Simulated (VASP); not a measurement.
NaI:

```
Na I
1.0
     5.14567    0.00000    0.00000
    -2.57283    4.45628    0.00000
     0.00000    0.00000    6.62063
Na I
2 2
Cartesian
  0.0000 2.9709 -0.4141
  2.5728 1.4854 2.8962
  0.0000 2.9709 2.8969
  2.5728 1.4854 6.2072
```

This cell differs from its parent crystal: epitaxial xy strain -5.0%.

Base run:

| Item | Value |
| --- | --- |
| Program | VASP 6.6.1 |
| Functional | PBE |
| Potentials or basis | VASP PAW PBE potentials, release 64 (Na_pv, I) |
| Cutoff | 520 eV |
| k mesh | 6 × 6 × 4 |
| Occupations | fermi-dirac, width 0.02 eV |
| Spin | no spin polarisation |

Its results: band gap on the k mesh 3.61 eV; pressure 1.8 GPa.

The run is repeated on the same cell with these changes: functional from PBE to r2SCAN; occupations from fermi-dirac, width 0.02 eV to gaussian, width 0.01 eV. What comes out?

Band gap on the k mesh 4.24 eV; pressure 1.3 GPa.

Caveats: the structure was generated, so it needn't be the stable form of NaI; spin-orbit coupling is left out, which moves the levels of the heavy elements; the PAW data sets were made with another functional, which shifts forces and pressure a little (at least some runs).

Wall times with 4 atoms in the input: PBE single point, 1.9 min; r2SCAN single point, 6.9 min. They ran on one MPI rank of Intel Xeon 8259CL. Launch command: `mpirun -np 1 vasp_std > vasp.out`. The times give a sense of scale, and aren't a controlled comparison. The hosts were shared with other jobs.
